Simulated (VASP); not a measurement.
Input of a VASP 6.6.1 run:

The input INCAR:

```
SYSTEM = Ti3O4
PREC     = Accurate       ! precision mode
ENCUT    = 520            ! plane-wave cutoff, eV
EDIFF    = 1E-6           ! SCF threshold, eV
ISMEAR   = 0              ! smearing method
SIGMA    = 0.15           ! smearing width, eV
LREAL    = .False.        ! projectors in reciprocal space
LASPH    = .True.         ! aspherical terms in the spheres
NELM     = 100            ! most SCF steps
ALGO     = Normal         ! electronic algorithm
ISIF     = 2              ! what is computed and relaxed
LWAVE    = .False.        ! write WAVECAR
LCHARG   = .False.        ! write CHGCAR
GGA      = PS             ! functional
NBANDS   = 39             ! bands
```

File KPOINTS:

```
regular mesh
0
Gamma
  8 8 14
  0 0 0
```

POSCAR

```
Ti3O4
1.0
    2.9128162305     -4.0303540204      0.0000000000
    2.9128162305      4.0303540204      0.0000000000
    0.0000000000      0.0000000000      2.9690273776
Ti O
3 4
Direct
    0.0000000000      0.0000000000      0.5000000000
    0.5000000000      0.0000000000      0.0000000000
    0.0000000000      0.5000000000      0.0000000000
    0.7658109392      0.7658109392      0.0000000000
    0.2625983126      0.7374016874      0.5000000000
    0.2341890608      0.2341890608      0.0000000000
    0.7374016874      0.2625983126      0.5000000000
```

Potentials or basis: VASP PAW PBE potentials, release 64 (Ti_sv, O).

Command:

```sh
$ cat potpaw_PBE.64/Ti_sv/POTCAR potpaw_PBE.64/O/POTCAR > POTCAR
$ mpirun -np 1 vasp_std > vasp.out
```

Q: Predict the largest force.

A: 0.309 eV/Å.

Q: What does it give for the pressure?

A: 0.7 GPa.

Forces in eV/Å, atoms in the order of the input:
```
Ti   0.000  0.000  0.000
Ti   0.000  0.000  0.000
Ti   0.000  0.000  0.000
O   -0.221  0.000  0.000
O    0.000  0.309  0.000
O    0.221  0.000  0.000
O    0.000 -0.309  0.000
```

Caveat: the cell differs from its parent crystal (atoms displaced along a vibrational mode); the PAW data sets were made with another functional, which shifts forces and pressure a little.

Time and hardware: the PBEsol single point behind this (7 atoms in its input) took 13 min of wall time on one MPI rank of Intel Xeon 8259CL. The host was shared, so the time is rough.
